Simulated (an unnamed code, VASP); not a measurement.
# Two plane-wave programs on Hf

```xyz
4
Lattice="2.1646 -5.2795 0.0000 2.1646 5.2795 0.0000 0.0000 0.0000 4.2524" Properties=species:S:1:pos:R:3 pbc="T T T"
Hf    2.1646    3.6791    0.0000
Hf    2.1646   -1.6004    2.1262
Hf    2.1646   -3.6791    4.2524
Hf    2.1646    1.6004    2.1262
```

Alike in both runs: functional r2SCAN; k mesh 4 × 4 × 4; occupations gaussian, width 0.1 eV; no spin polarisation.

The unnamed code relaxed the structure, and its values are those at the end. VASP's run is a single point on that final structure, the one shown.

```csv
,VASP,unnamed code
version,VASP 6.6.1,unnamed code
potentials or method,"VASP PAW PBE potentials, release 64 (Hf_pv)","scalar-relativistic, plane waves, PAW"
plane-wave cutoff (eV),520,500
valence electrons in the cell,40,104
```

```csv
,VASP,unnamed code,unnamed code less VASP
gap on the k mesh at the Fermi level (eV),none,none,-
pressure (GPa),-0.5,0.0,+0.56
rms of the force components (eV/Å),0.044,0.002,-0.0421
```

VASP's potentials were made for PBE, not for r2SCAN. A gap of «none» marks a metal or a gap that the smearing closes. With one functional, cell and mesh, what is left measures potentials, basis and numerics. VASP's potentials hold 40 valence electrons a cell and the unnamed code's 104, so a difference there can come from the potentials and not from the codes.

The k mesh is coarse, so the values compare programs but aren't converged. Neither program's run includes spin-orbit coupling.
